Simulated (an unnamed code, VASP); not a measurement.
# One calculation of RePd2, two programs

```
Re Pd
1.0
    -1.61501    1.61501    3.96182
     1.61501   -1.61501    3.96182
     1.61501    1.61501   -3.96182
Re Pd
1 2
Cartesian
  0.0000 0.0000 0.0000
  0.0000 0.0000 5.2692
  0.0000 0.0000 2.6544
```

Alike in both runs: task single point; functional PBE; k mesh 8 × 8 × 8; occupations gaussian, width 0.1 eV; no spin polarisation.

|  | VASP | unnamed code |
| --- | --- | --- |
| version | VASP 6.6.1 | unnamed code |
| potentials or method | VASP PAW PBE potentials, release 64 (Re, Pd) | scalar-relativistic, plane waves, PAW |
| plane-wave cutoff (eV) | 520 | 420 |
| valence electrons in the cell | 27 | 51 |

|  | VASP | unnamed code | unnamed code less VASP |
| --- | --- | --- | --- |
| gap on the k mesh at the Fermi level (eV) | none | none | - |
| pressure (GPa) | 27.2 | 28.0 | +0.75 |
| traceless stress, the component that is largest in VASP (GPa) | 7.82 | 7.92 | +0.101 |
| rms of the force components (eV/Å) | 0.315 | 0.324 | +0.0097 |

Atom by atom the forces differ by 0.010 eV/Å (rms over components). A gap of «none» marks a metal or a gap that the smearing closes. The functional is the same, so the differences come from potentials, cutoffs and numerics. VASP's potentials hold 27 valence electrons a cell and the unnamed code's 51, so a difference there can come from the potentials and not from the codes.

Neither program's run includes spin-orbit coupling.

How long it took:

- unnamed code: 7 s of wall time on 1 thread of an Intel Xeon Platinum 8259CL (Skylake/Cascade Lake), started by `dft run input.yaml --threads 1 --pin off --max-ram 2560MiB --backend cpu --events-out ev --progress --plain --runs-dir out`.

Each time is that of a single run on a shared host, so it is rough. A time includes anything else that the run computed. The unnamed code was a development build. These times show the scale of the cost.
